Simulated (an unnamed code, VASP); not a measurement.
## Mg in VASP and in the unnamed code

INCAR

```
PREC = Accurate ; ENCUT = 600
EDIFF = 1E-7 ; ISMEAR = 0
SIGMA = 0.1 ; LREAL = F
LASPH = T ; NELM = 120
ALGO = Normal ; ISIF = 3
LWAVE = F ; LCHARG = F
GGA = PE ; IBRION = 2
NSW = 90 ; EDIFFG = -0.0325
GGA_COMPAT = F ; NELMIN = 4
```

Contents of KPOINTS:

```
regular mesh
0
Gamma
  6 6 2
```

File POSCAR:

```
Mg
1.0
    3.1844317328      0.0000000000      0.0000000000
   -1.5922158664      2.7577987773      0.0000000000
    0.0000000000      0.0000000000     15.2307071590
Mg
5
Direct
    0.0000000000      0.0000000000      0.8405915368
    0.6666666667      0.3333333333      0.6693208084
    0.0000000000      0.0000000000      0.5000000000
    0.6666666667      0.3333333333      0.3306791916
    0.0000000000      0.0000000000      0.1594084632
```

Input for the unnamed code:

```yaml
crystal:
  lattice:
    - [3.1844317328, 0.0, 0.0]
    - [-1.5922158664, 2.7577987773, 0.0]
    - [0.0, 0.0, 15.230707159]
  atoms:
    - { symbol: Mg, position: [0.0, 0.0, 0.8405915368] }
    - { symbol: Mg, position: [0.6666666667, 0.3333333333, 0.6693208084] }
    - { symbol: Mg, position: [0.0, 0.0, 0.5] }
    - { symbol: Mg, position: [0.6666666667, 0.3333333333, 0.3306791916] }
    - { symbol: Mg, position: [0.0, 0.0, 0.1594084632] }
basis:
  ecutwfc: 420
kpoints:
  mp_grid: { grid: [6, 6, 2] }
hamiltonian:
  xc: pbe
scf:
  occupations: { method: gaussian, width: 0.1 }
output:
  forces: true
  stress: true
  eigenvalues: true
relax:
  adjacent_minimum: "off"
  f_tol: 0.0325
  max_steps: 70
  cell: { stress_tol: 0.24 }
```

Alike in both runs: task relaxation of cell and atoms; functional PBE; k mesh 6 × 6 × 2; occupations gaussian, width 0.1 eV; no spin polarisation.

|  | VASP | unnamed code |
| --- | --- | --- |
| version | VASP 6.6.1 | unnamed code |
| potentials or method | VASP PAW PBE potentials, release 64 (Mg), cutoff 600 eV | scalar-relativistic, plane waves, PAW |
| valence electrons in the cell | 10 | 50 |

|  | VASP | unnamed code | unnamed code less VASP |
| --- | --- | --- | --- |
| gap on the k mesh at the Fermi level, each at its own relaxed structure (eV) | none | none | - |
| relaxed volume (Å³/atom) | 23.50 | 23.63 | +0.136 |
| relaxed cell length with the largest relative difference (Å) | 13.584 | 13.616 | +0.0318 |

A gap of «none» marks a metal or a gap that the smearing closes. VASP's potentials hold 10 valence electrons a cell and the unnamed code's 50, so a difference there can come from the potentials and not from the codes.

The k mesh is coarse, so the values compare programs but aren't converged.

Cost of the runs:

- unnamed code: 14 s of wall time on 2 threads of an AMD EPYC 9R14 (Zen 4), started by `dft run input.yaml --threads 2 --pin off --max-ram 5120MiB --backend cpu --events-out ev --progress --plain --runs-dir out`.

Each run was timed once on a host shared with other jobs, which can slow it. The unnamed code's time covers its whole relaxation, of 11 steps. The unnamed code was a development build. These times show the scale of the cost.
